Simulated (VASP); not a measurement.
A run of VASP 6.6.1 is set up as follows.

The input INCAR:

```
SYSTEM = HgTe
PREC     = Accurate       ! precision mode
ENCUT    = 520            ! plane-wave cutoff, eV
EDIFF    = 1E-6           ! SCF threshold, eV
ISMEAR   = 0              ! smearing method
SIGMA    = 0.15           ! smearing width, eV
LREAL    = .False.        ! projectors in reciprocal space
LASPH    = .True.         ! aspherical terms in the spheres
NELM     = 80             ! most SCF steps
ALGO     = Normal         ! electronic algorithm
ISIF     = 2              ! what is computed and relaxed
LWAVE    = .False.        ! write WAVECAR
LCHARG   = .False.        ! write CHGCAR
GGA      = PE             ! functional
NBANDS   = 26             ! bands
```

File KPOINTS:

```
Automatic mesh
0
Gamma
  10 10 8
  0 0 0
```

POSCAR

```
HgTe
1.0
    2.9664296394     -3.4783879297      0.0000000000
    2.9664296394      3.4783879297      0.0000000000
    0.0000000000      0.0000000000      5.8781768394
Hg Te
2 2
Direct
    0.3319444959      0.6680555041      0.7500000000
    0.6680555041      0.3319444959      0.2500000000
    0.7690003093      0.2071627262      0.7500000000
    0.2274913035      0.7486717320      0.2500000000
```

Potentials or basis: VASP PAW PBE potentials, release 64 (Hg, Te).

The run is started by

```bash
$ cat potpaw_PBE.64/Hg/POTCAR potpaw_PBE.64/Te/POTCAR > POTCAR
$ mpirun -np 1 vasp_std > vasp.out
```

(1) What does it give for the largest force?

(2) What does it give for the pressure?

(3) Predict the band gap on the k mesh.

Results:

(1) 0.209 eV/Å.

(2) 0.2 GPa.

(3) zero (band 18 reaches 4.25 eV, above the bottom of band 19 at 2.08 eV).

Caveat: the cell differs from its parent crystal (all Te atoms moved -0.100 Å, as atom 3 along Cartesian [1 1 0]); spin-orbit coupling is left out, which moves the levels of the heavy elements.

Run time: the PBE single point behind this (4 atoms in its input) took 11 min (wall time) on one MPI rank of Intel Xeon 8259CL. The host was shared with other jobs, which can slow a run.
